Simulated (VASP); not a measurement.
# Ta8HO20 (a cell with a defect) in VASP: notebook

The runs below take Ta8HO20 (a cell with a defect) through single point, with PBEsol.

Everything below comes from runs of VASP 6.6.1. Logs are shortened: lines on timing, memory, paths and dates and some standing lists are left out, and cuts for length are marked.

## Step 1: The cell of the first run

The cell holds a defect, 29 atoms: a = 12.505 Å, b = 6.727 Å, c = 13.272 Å, α = 68.64°, β = 30.07°, γ = 81.29°.

## Step 2: Single point, PBEsol

Contents of INCAR:

```
PREC = Accurate
ENCUT = 520
EDIFF = 1E-6
ISMEAR = -1
SIGMA = 0.01
LREAL = False
LASPH = True
NELM = 120
ALGO = Normal
ISIF = 2
LWAVE = False
LCHARG = True
GGA = PS
LELF = True
LVHAR = True
NBANDS = 124
NELECT = 208.0
GGA_COMPAT = False
```

Contents of KPOINTS:

```
Automatic mesh
0
Gamma
  1 1 1
```

Contents of POSCAR:

```
Ta8HO20
1.0
    0.0000000000     11.9846651800      3.5696847700
    5.7020527300      0.0000000000      3.5696847700
    5.7020527300     11.9846651800      0.0000000000
Ta O H
8 20 1
Direct
    0.1146520713      0.3721651442      0.7451479186
    0.6013036398      0.8933507467      0.2499834714
    0.4034653620      0.0958554786      0.7420299684
    0.8937279743      0.6046385047      0.2454695581
    0.2366637870      0.2471245896      0.3977689556
    0.7455109300      0.7621451648      0.8875261808
    0.2462342776      0.2469692161      0.1017304705
    0.7579601224      0.7473781206      0.5935386267
    0.3247686314      0.6609660277      0.5609465588
    0.8106609368      0.1904893692      0.0539668058
    0.1903078503      0.8069247428      0.9352543408
    0.6776814737      0.3210823471      0.4335271249
    0.4495975037      0.5491391438      0.1646534486
    0.9166804956      0.0730973777      0.6866225346
    0.0701651045      0.9318172078      0.3030203732
    0.5544424594      0.4422584342      0.8184094937
    0.3810381275      0.0538492926      0.3576128792
    0.9528897476      0.6277131245      0.8001900159
    0.0613246950      0.4122686638      0.2020436139
    0.5904825808      0.9337035450      0.6821084154
    0.1664067027      0.3301116496      0.5787129870
    0.6664309506      0.8242847127      0.0830921996
    0.3062613392      0.1996320706      0.9149921360
    0.8001883132      0.6920442909      0.4243939992
    0.2535440226      0.2069809553      0.7352739228
    0.7691960218      0.7605575424      0.2209258399
    0.2457019114      0.2344528110      0.2501214521
    0.7819292357      0.7311872852      0.7240147960
    0.0834022127      0.7504969105      0.7022022125
```

Potentials or basis: VASP PAW PBE potentials, release 64 (Ta_pv, O, H).

Run with:

```
> cat potpaw_PBE.64/Ta_pv/POTCAR potpaw_PBE.64/O/POTCAR potpaw_PBE.64/H/POTCAR > POTCAR
> mpirun -np 1 vasp_gam > vasp.out
```

OUTCAR:

```text
PREC = Accurate
   ENCUT = 520
   EDIFF = 1E-6
   ISMEAR = -1
   LREAL = False
   LASPH = True
   NELM = 120
   ISIF = 2
   GGA = PS
   NELECT = 208.0

 ion  position               nearest neighbor table
   1  0.115  0.372  0.745-  21 1.82  25 1.84  10 1.88   9 1.90  18 2.21   2 3.55   2 3.60
   2  0.601  0.893  0.250-  22 1.82  10 1.90  26 1.91   9 1.92  17 2.05   1 3.55   1 3.60
   3  0.403  0.096  0.742-  23 1.82  11 1.89  12 1.89  25 1.97  20 1.98   4 3.57   4 3.57
   4  0.894  0.605  0.245-  24 1.83  11 1.89  12 1.89  26 1.94  19 2.01   3 3.57   3 3.57
   5  0.237  0.247  0.398-  17 1.83  13 1.90  27 1.90  14 1.92  21 2.01   6 3.48
   6  0.746  0.762  0.888-  14 1.87  13 1.87  28 1.88  18 1.93  22 2.03   5 3.48
   7  0.246  0.247  0.102-  19 1.82  16 1.89  15 1.89  27 1.93  23 2.02   8 3.53
   8  0.758  0.747  0.594-  20 1.83  16 1.89  15 1.89  28 1.96  24 1.99   7 3.53
   9  0.325  0.661  0.561-   1 1.90   2 1.92
  10  0.811  0.190  0.054-   1 1.88   2 1.90
  11  0.190  0.807  0.935-   3 1.89   4 1.89
  12  0.678  0.321  0.434-   3 1.89   4 1.89
  13  0.450  0.549  0.165-   6 1.87   5 1.90
  14  0.917  0.073  0.687-   6 1.87   5 1.92
  15  0.070  0.932  0.303-   8 1.89   7 1.89
  16  0.554  0.442  0.818-   7 1.89   8 1.89
  17  0.381  0.054  0.358-   5 1.83   2 2.05
  18  0.953  0.628  0.800-  29 0.99   6 1.93   1 2.21
  19  0.061  0.412  0.202-   7 1.82   4 2.01
  20  0.590  0.934  0.682-   8 1.83   3 1.98
  21  0.166  0.330  0.579-   1 1.82   5 2.01
  22  0.666  0.824  0.083-   2 1.82   6 2.03
  23  0.306  0.200  0.915-   3 1.82   7 2.02
  24  0.800  0.692  0.424-   4 1.83   8 1.99
  25  0.254  0.207  0.735-   1 1.84   3 1.97
  26  0.769  0.761  0.221-   2 1.91   4 1.94
  27  0.246  0.234  0.250-   5 1.90   7 1.93
  28  0.782  0.731  0.724-   6 1.88   8 1.96
  29  0.083  0.750  0.702-  18 0.99

  LATTYP: Found a face centered orthorhombic cell.
 ALAT       =     7.1393695400
 B/A-ratio  =     1.5973546958
 C/A-ratio  =     3.3573455227

  Lattice vectors:

 A1 = (   5.7020527300,  11.9846651800,   0.0000000000)
 A2 = (   0.0000000000,  11.9846651800,   3.5696847700)
 A3 = (   5.7020527300,   0.0000000000,   3.5696847700)

Analysis of symmetry for initial positions (statically):
=====================================================================
 Subroutine PRICEL returns:
 Original cell was already a primitive cell.

 Routine SETGRP: Setting up the symmetry group for a
 face centered orthorhombic supercell.

 Subroutine GETGRP returns: Found  1 space group operations
 (whereof  1 operations were pure point group operations)
 out of a pool of  8 trial point group operations.

The static configuration has the point symmetry C_1 .
[... 149 lines left out ...]
   ISIF   =      2    stress and relaxation
   ISYM   =      2    0-nonsym 1-usesym 2-fastsym
   POTIM  = 0.5000    time-step for ionic-motion
   TEBEG  =    0.0;   TEEND  =   0.0 temperature during run
   PSTRESS=    0.0 pullay stress
   NELECT =     208.0000    total number of electrons
   NUPDOWN=      -1.0000    fix difference up-down
   EMIN   =  10.00;   EMAX   =-10.00  energy-range for DOS
   EFERMI =   0.00;   METHOD = LEGACY
   ISMEAR =    -1;   SIGMA  =   0.01  broadening in eV -4-tet -1-fermi 0-gaus
   EFERMI_NEDOS =   21; number of points for ismear=-14 and -15
   IALGO  =     38    algorithm
   IMIX   =      4    mixing-type and parameters
     AMIX     =   0.40;   BMIX     =  1.00
     AMIX_MAG =   1.60;   BMIX_MAG =  1.00
  volume/ion in A,a.u.               =      16.82       113.53
  Fermi-wavevector in a.u.,A,eV,Ry     =   1.232131  2.328390 20.655647  1.518147
  Thomas-Fermi vector in A             =   2.366913
   LORBIT       =      0    0 simple, 1 ext, 2 COOP (PROOUT), +10 PAW based schemes
   GGA     = PS    functional components
   LHFCALC =     F    Hartree Fock is set to
   AEXX    =    0.0000 exact exchange contribution
   IVDW    =     0    specifies the selected vdW correction
   LEPSILON=     F    determine dielectric tensor
   LRPA    =     F    only Hartree local field effects (RPA)
 non-spin polarized calculation
  energy-cutoff  :      520.00
  volume of cell :      487.88
 maximum number of plane-waves:      6579
 NGX is ok and might be reduce to    96

 number of electron     208.0000007 magnetization

 Free energy of the ion-electron system (eV)
  ---------------------------------------------------
  ext. energy  EPLUGINS =         0.00000000
  ---------------------------------------------------
  free energy    TOTEN  =      -286.95218899 eV

  energy without entropy =     -286.95218899  energy(sigma->0) =     -286.95218899

 E-fermi :  -0.5174     XC(G=0):  -8.6335

 val. band max:       -0.7594841928   @ k =   0.0000   0.0000   0.0000
 cond. band min:       2.3750958142   @ k =   0.0000   0.0000   0.0000
 fundamental gap:      3.1345800070
 Fermi energy:        -0.5173911395

 k-point     1 :       0.0000    0.0000    0.0000
  band No.  band energies     occupation
      1     -35.1564      2.00000
      2     -35.1121      2.00000
      3     -34.9432      2.00000
      4     -34.8159      2.00000
      5     -34.7962      2.00000
      6     -34.7929      2.00000
[... 108 lines left out ...]
    115       4.1408      0.00000
    116       4.1529      0.00000
 [bands above 116 left out]

------------------------ aborting loop because EDIFF is reached ----------------------------------------

  FORCE on cell =-STRESS in cart. coord.  units (eV):
  Direction    XX          YY          ZZ          XY          YZ          ZX
  --------------------------------------------------------------------------------------
  -------------------------------------------------------------------------------------
  Total        0.0721942     -6.0838771     14.2561596     -0.1310759     -0.1247088      0.5433079
  in kB        0.2370806    -19.9790125     46.8161974     -0.4304439     -0.4095348      1.7841839
  external PRESSURE =       9.0247552 kB  Pullay stress =       0.0000000 kB

 VOLUME and BASIS-vectors are now :
 -----------------------------------------------------------------------------
  energy-cutoff  :      520.00
  volume of cell :      487.88
      direct lattice vectors                 reciprocal lattice vectors
     0.000000000 11.984665180  3.569684770    -0.087687719  0.041719981  0.140068390
     5.702052730  0.000000000  3.569684770     0.087687719 -0.041719981  0.140068390
     5.702052730 11.984665180  0.000000000     0.087687719  0.041719981 -0.140068390

 POSITION                                       TOTAL-FORCE (eV/Angst)
 -----------------------------------------------------------------------------------
      6.37098     10.30442      1.73778         0.155487      0.001169     -0.029427
      6.51935     10.20239      5.33544         0.134206      0.035366      0.023931
      4.77767     13.72838      1.78242        -0.103858     -0.047764      0.003941
      4.84736     13.65290      5.34870        -0.078238     -0.044874     -0.007488
      3.67722      7.60346      1.72697         0.117746     -0.026923     -0.023778
      9.40651     19.57140      5.38186         0.027717      0.081366     -0.038376
[... 21 lines left out ...]
      8.29764     18.04823      5.40135        -0.032329     -0.061727      0.006782
      8.28337      9.41521      2.97676        -0.122972     -0.001247      0.319342
 -----------------------------------------------------------------------------------
    total drift:                               -0.002522     -0.000171     -0.001541

  FREE ENERGIE OF THE ION-ELECTRON SYSTEM (eV)
  ---------------------------------------------------
  free  energy   TOTEN  =      -286.9521889891 eV

  energy  without entropy=     -286.9521889891  energy(sigma->0) =     -286.95218899
```

Wall time 3.2 min (1 thread of Intel Xeon 8481C, shared host); peak memory 0.9 GiB.

What came out:

* Free energy: -286.9522 eV
* Largest force: 0.342 eV/Å

Forces on the atoms (eV/Å):
```
Ta   0.155  0.001 -0.029
Ta   0.134  0.035  0.024
Ta  -0.104 -0.048  0.004
Ta  -0.078 -0.045 -0.007
Ta   0.118 -0.027 -0.024
Ta   0.028  0.081 -0.038
Ta  -0.099  0.038  0.011
Ta  -0.085  0.056 -0.025
O    0.066  0.050 -0.026
O    0.081 -0.014 -0.021
O   -0.073 -0.015 -0.022
O   -0.044 -0.055 -0.004
O    0.026  0.002 -0.048
O    0.104 -0.055  0.060
O   -0.087  0.044 -0.010
O   -0.030  0.021 -0.003
O   -0.102  0.110 -0.065
O   -0.059 -0.018 -0.018
O    0.131 -0.061 -0.041
O    0.121 -0.061  0.029
O   -0.091 -0.095  0.000
O   -0.095 -0.107 -0.013
O    0.145  0.074 -0.008
O    0.109  0.063 -0.010
O   -0.066  0.077 -0.049
O   -0.014  0.033  0.023
O   -0.037 -0.022 -0.017
O   -0.032 -0.062  0.007
H   -0.123 -0.001  0.319
```

Caveat: the k points lie up to 1.07 Å⁻¹ apart, too coarse for converged energies, forces and pressures; the cell carries a net charge on a neutralising background, which shifts energy and pressure; the cell is charged against a uniform background, so pressure and absolute levels hang on convention; the PAW data sets were made with another functional, which shifts forces and pressure a little; spin-orbit coupling is left out, which moves the levels of the heavy elements.

## Step 3: Single point, PBEsol

Contents of INCAR:

```
SYSTEM = Ta8HO20
PREC = Accurate ; ENCUT = 520
EDIFF = 1E-6 ; ISMEAR = -1
SIGMA = 0.01 ; LREAL = .False.
LASPH = .True. ; NELM = 120
ALGO = Normal ; ISIF = 2
LWAVE = .False. ; LCHARG = .False.
GGA = PS ; NBANDS = 124
NELECT = 210.0 ; GGA_COMPAT = .False.
```

Contents of KPOINTS:

```
regular mesh
0
Gamma
  1 1 1
  0 0 0
```

Contents of POSCAR:

```
Ta8HO20
1.0
    0.0000000000     11.9846651800      3.5696847700
    5.7020527300      0.0000000000      3.5696847700
    5.7020527300     11.9846651800      0.0000000000
Ta O H
8 20 1
Direct
    0.0965824130      0.3885805948      0.7560620995
    0.6208883192      0.8841669857      0.2326736157
    0.3802851361      0.1003418969      0.7635003426
    0.8982949049      0.6136887429      0.2490845833
    0.2470844084      0.2256346435      0.4012892327
    0.7521002333      0.7293683951      0.8815365605
    0.2392175211      0.2405909523      0.1185505880
    0.7389293732      0.7640711284      0.6191914216
    0.3632603663      0.6386524721      0.5303989758
    0.8015024461      0.1854407231      0.0707215871
    0.2006973725      0.7966472754      0.9293888499
    0.6478206816      0.3507249126      0.4669027420
    0.4537868991      0.5309314238      0.1843650130
    0.9398496532      0.0437733349      0.6679352712
    0.0544860411      0.9272928066      0.3486084073
    0.5396966334      0.4580427273      0.8250557193
    0.3998247434      0.0327969304      0.3400717716
    0.9651715840      0.6125058197      0.7951786371
    0.0469891050      0.3905568131      0.2153807612
    0.6110783325      0.9553759513      0.6315059013
    0.1565671981      0.2889939936      0.6018218653
    0.7080758603      0.8175067474      0.0518242173
    0.2933218695      0.1438276550      0.9546948064
    0.8414467707      0.7059327196      0.4016078976
    0.2058855919      0.2155650674      0.7989046812
    0.7966106434      0.7831139999      0.2047847915
    0.2681251064      0.2681488571      0.2327705723
    0.6511531456      0.8010257817      0.8176954819
   -0.1857412065      0.5393886800      0.7742210593
```

Potentials or basis: VASP PAW PBE potentials, release 64 (Ta_pv, O, H).

Run with:

```
> cat potpaw_PBE.64/Ta_pv/POTCAR potpaw_PBE.64/O/POTCAR potpaw_PBE.64/H/POTCAR > POTCAR
> mpirun -np 1 vasp_gam > vasp.out
```

Wall time 2.4 min (1 thread of Intel Xeon 8481C, shared host); peak memory 0.91 GiB.

It converged, with:

```yaml
Free_energy: -283.1335 eV
Largest_force: 0.237 eV/Å
```

Forces in eV/Å, atoms in the order of the input:
```
Ta   0.035  0.073  0.016
Ta   0.128  0.067  0.009
Ta  -0.087 -0.014  0.025
Ta  -0.131 -0.034 -0.029
Ta   0.095 -0.015  0.041
Ta  -0.022  0.002  0.010
Ta  -0.118  0.019 -0.005
Ta  -0.126  0.047 -0.021
O    0.031  0.043 -0.031
O    0.064  0.042 -0.021
O   -0.064 -0.019 -0.014
O   -0.030 -0.029 -0.006
O    0.030  0.015 -0.023
O    0.070 -0.055 -0.034
O   -0.056  0.064  0.011
O   -0.038  0.034  0.000
O   -0.132  0.081 -0.003
O    0.010 -0.006  0.002
O    0.126 -0.081 -0.009
O    0.089 -0.139  0.021
O   -0.098 -0.077 -0.005
O   -0.194 -0.138  0.000
O    0.107  0.106  0.002
O    0.161  0.127 -0.004
O    0.008 -0.035 -0.011
O    0.011 -0.026  0.004
O    0.010  0.024 -0.004
O    0.160 -0.005 -0.006
H   -0.040 -0.073  0.087
```

Levels at points of the mesh, in eV from the Fermi level:
```
           k point  band 103  band 104  band 105  band 106  band 107  band 108
(0.00, 0.00, 0.00)     -0.91     -0.85     -0.32      2.41      2.67      2.89
```

Caveat: the k points lie up to 1.07 Å⁻¹ apart, too coarse for converged energies, forces and pressures; the cell carries a net charge on a neutralising background, which shifts energy and pressure; the cell is charged against a uniform background, so pressure and absolute levels hang on convention; the PAW data sets were made with another functional, which shifts forces and pressure a little; spin-orbit coupling is left out, which moves the levels of the heavy elements.
